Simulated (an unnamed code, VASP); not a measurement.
**SnS2 in VASP and in the unnamed code**

```
CELL_PARAMETERS angstrom
3.66426 0.00000 0.00000
-1.83213 3.17334 0.00000
0.00000 0.00000 32.00000
ATOMIC_POSITIONS crystal
Sn 0.00000 0.00000 0.50000
S 0.33333 0.66667 0.54638
S 0.66667 0.33333 0.45362
```

Alike in both runs: functional PBE; dispersion D3(BJ); k mesh 9 × 9 × 1; occupations gaussian, width 0.02 eV; no spin polarisation.

The unnamed code relaxed the structure, and its values are those at the end. VASP's run is a single point on that final structure, the one shown.

```csv
,VASP,unnamed code
version,VASP 6.6.1,unnamed code
potentials or method,"VASP PAW PBE potentials, release 64 (Sn_d, S), cutoff 400 eV","scalar-relativistic, plane waves, PAW"
valence electrons in the cell,26,26
```

|  | VASP | unnamed code | unnamed code less VASP |
| --- | --- | --- | --- |
| gap on the k mesh at the Fermi level (eV) | 1.63 | 1.64 | +0.001 |
| least direct gap on the mesh (eV) | 1.88 | 1.88 | +0.001 |

Cost of the runs:

|  | VASP | unnamed code |
| --- | --- | --- |
| wall time | not given | 14 s |
| run on | 1 core | 1 thread |
| processor | Intel Xeon 8259CL | Arm Neoverse V1 |
| launch command | `mpirun -np 1 vasp_std > vasp.out` | `dft run input.yaml --threads 1 --pin off --max-ram 3072MiB --backend cpu --events-out ev --progress --plain --runs-dir out` |

Each time is that of a single run on a shared host, so it is rough. The unnamed code's time covers its whole relaxation, of 2 steps. The unnamed code was a development build.
